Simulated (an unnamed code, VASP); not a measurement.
# ZrS2 in VASP and in the unnamed code

```
Zr S
1.0
     3.68782   -0.05330    0.02845
    -1.89007    3.27856    0.01284
     0.04655    0.05114    5.99622
Zr S
1 2
Cartesian
  1.7087 3.2146 5.9784
  1.9928 1.1775 4.6848
  0.1213 2.1007 1.4923
```

Alike in both runs: task single point; functional PBE; k mesh 4 × 4 × 2; no spin polarisation.

|  | VASP | unnamed code |
| --- | --- | --- |
| version | VASP 6.6.1 | unnamed code |
| potentials or method | VASP PAW PBE potentials, release 64 (Zr_sv, S), cutoff 500 eV | plane waves, PAW |
| occupations | gaussian, width 0.01 eV | fixed |
| valence electrons in the cell | 24 | 24 |

|  | VASP | unnamed code | unnamed code less VASP |
| --- | --- | --- | --- |
| pressure (GPa) | 3.4 | 3.4 | +0.03 |
| traceless stress, the component that is largest in VASP (GPa) | 1.36 | 1.34 | -0.026 |
| rms of the force components (eV/Å) | 0.800 | 0.798 | -0.0024 |

Atom by atom the forces differ by 0.004 eV/Å (rms over components). The unnamed code's warnings: stress scf threshold loose.

The k mesh is coarse, so the values compare programs but aren't converged.
